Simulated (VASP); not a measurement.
# AcS: single point with PBEsol

Crystal: AcS.

```
Ac S
1.0
     4.61430    0.00000    0.00000
    -2.30715    3.99610    0.00000
     0.00000    0.00000    6.43121
Ac S
2 2
Direct
  0.00000 0.00000 0.00000
  0.00000 0.00000 0.50000
  0.33333 0.66667 0.25000
  0.66667 0.33333 0.75000
```

| Item | Value |
| --- | --- |
| Program | VASP 6.6.1 |
| Task | single point |
| Functional | PBEsol |
| Potentials or basis | VASP PAW PBE potentials, release 64 (Ac, S) |
| Cutoff | 520 eV |
| k mesh | 6 × 6 × 4 |
| Occupations | gaussian, width 0.05 eV |
| Spin | no spin polarisation |
| Dipole correction | no |
| Further INCAR settings | ALGO = Normal; EDIFF = 1e-06; NBANDS = 25 |

The pressure is -0.1 GPa. The band gap on the k mesh is zero (bands 17 and 18 overlap by 1.51 eV).

Stress tensor (GPa, compression positive):
```
-7.17  0.00  0.00
 0.00 -7.17  0.00
 0.00  0.00 13.99
```

Levels at points of the mesh, in eV from the Fermi level:
```csv
k point,band 15,band 16,band 17,band 18,band 19,band 20
"(0.00, 0.00, 0.00)",-3.37,-3.08,-1.29,-0.30,-0.30,0.26
"(0.50, 0.00, 0.00)",-3.44,-3.41,-1.48,0.82,1.98,2.08
"(0.00, 0.00, 0.50)",-4.28,-4.28,0.99,0.99,0.99,0.99
"(0.50, 0.00, 0.50)",-3.64,-3.64,0.63,0.63,2.43,2.43
```

Run time: 59 s on 1 thread of Intel(R) Xeon(R) Platinum 8488C (Sapphire Rapids), with other jobs on the host, peak memory 0.27 GiB.

Caveat: the stress differs along the axes, from -7 to 14 GPa; the PAW data sets were made with another functional, which shifts forces and pressure a little; spin-orbit coupling is left out, which moves the levels of the heavy elements.
